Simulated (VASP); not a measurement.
**PbSe: single point with PBE**

Crystal: PbSe.

```
CELL_PARAMETERS angstrom
0.00000 3.07664 3.07664
3.07664 0.00000 3.07664
3.07664 3.07664 0.00000
ATOMIC_POSITIONS crystal
Pb 0.00000 0.00000 0.00000
Se 0.50000 0.50000 0.50000
```

```yaml
Program: VASP 6.6.1
Task: single point
Functional: PBE
Potentials_or_basis: VASP PAW PBE potentials, release 64 (Pb_d, Se)
Cutoff: 500 eV
k_mesh: 6 × 6 × 6
Occupations: gaussian, width 0.01 eV
Spin: no spin polarisation
```

The pressure is 1.5 GPa and the band gap on the k mesh is 0.34 eV.

Levels at points of the mesh, in eV from the valence-band top:
```
           k point  band 6  band 7  band 8  band 9  band 10  band 11  band 12  band 13  band 14  band 15
(0.00, 0.00, 0.00)  -13.45   -6.32   -1.80   -1.80    -1.80     4.69     4.69     4.69     6.56     6.56
(0.50, 0.00, 0.00)  -12.42   -8.70   -1.40   -1.40     0.00     0.34     1.74     1.74     8.54    10.15
(0.50, 0.50, 0.00)  -12.08   -7.34   -4.84   -3.12    -3.12     3.77     5.56     5.56     5.99    11.27
```

It took 23 s on 1 thread of Intel Xeon 8259CL, with other jobs on the host, peak memory 0.18 GiB.

Caveat: spin-orbit coupling is left out, which moves the levels of the heavy elements. A k mesh can miss the band edges.
